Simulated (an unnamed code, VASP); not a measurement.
Two plane-wave programs on La2LuN3

```xyz
6
Lattice="3.5589 0.0000 0.0000 0.0000 3.5589 0.0000 0.0000 0.0000 10.1431" Properties=species:S:1:pos:R:3 pbc="T T T"
La    1.7794    1.7794    2.4977
La    1.7794    1.7794    7.6454
Lu    0.0000    0.0000    0.0000
N     0.0000    0.0000    7.8782
N     0.0000    0.0000    2.2649
N     1.7794    1.7794    0.0000
```

Alike in both runs: functional PBE; k mesh 10 × 10 × 4; occupations gaussian, width 0.1 eV; no spin polarisation.

The unnamed code relaxed the structure, and its values are those at the end. VASP's run is a single point on that final structure, the one shown.

```csv
,VASP,unnamed code
version,VASP 6.6.1,unnamed code
potentials or method,"VASP PAW PBE potentials, release 64 (La, Lu, N)","scalar-relativistic, plane waves, PAW"
plane-wave cutoff (eV),520,420
valence electrons in the cell,62,62
```

The unnamed code gave:

```
gap on the k mesh at the Fermi level (eV) : none
pressure (GPa)                            : 0.0
rms of the force components (eV/Å)        : 0.000
```

Which values does VASP return?

gap on the k mesh at the Fermi level (eV): none; pressure (GPa): 0.1; rms of the force components (eV/Å): 0.023.

A gap of «none» marks a metal or a gap that the smearing closes.

Spin-orbit coupling is off throughout.

Time and hardware:

- unnamed code: 7.7 min of wall time on 1 thread of an Arm Neoverse N1, started by `dft run input.yaml --threads 1 --pin off --max-ram 2560MiB --backend cpu --events-out ev --progress --plain --runs-dir out`.

Each time is that of a single run on a shared host, so it is rough. The unnamed code's time covers its whole relaxation, of 8 steps. The unnamed code was a development build. These times show the scale of the cost.
